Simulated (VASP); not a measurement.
Input of a VASP 6.6.1 run:

The input INCAR:

```
SYSTEM = SrO
PREC = Accurate
ENCUT = 600
EDIFF = 1E-6
ISMEAR = 0
SIGMA = 0.1
LREAL = .FALSE.
LASPH = .TRUE.
NELM = 120
ALGO = Normal
ISIF = 2
LWAVE = .FALSE.
LCHARG = .FALSE.
GGA = PE
NBANDS = 15
GGA_COMPAT = .FALSE.
```

The input KPOINTS:

```
Automatic mesh
0
G
  6 6 6
  0 0 0
```

File POSCAR:

```
SrO
1.0
    0.0000000000      2.5806600000      2.5806600000
    2.5806600000      0.0000000000      2.5806600000
    2.5806600000      2.5806600000      0.0000000000
Sr O
1 1
Direct
    0.0000000000      0.0000000000      0.0000000000
    0.5000000000      0.5000000000      0.5000000000
```

Potentials or basis: VASP PAW PBE potentials, release 64 (Sr_sv, O).

Run with:

```sh
$ cat potpaw_PBE.64/Sr_sv/POTCAR potpaw_PBE.64/O/POTCAR > POTCAR
$ mpirun -np 1 vasp_std > vasp.out
```

Question: Estimate the band gap on the k mesh.

Answer: 3.27 eV (least direct gap 3.37 eV).

Question: What does it give for the pressure?

Answer: 2.2 GPa.

A k mesh can miss the band edges. As with any semilocal functional, this PBE gap is likely too small.

The PBE single point behind this (2 atoms in its input) took 16 s of wall time on one MPI rank of Intel Xeon 8481C. The host was shared with other jobs, which can slow a run.
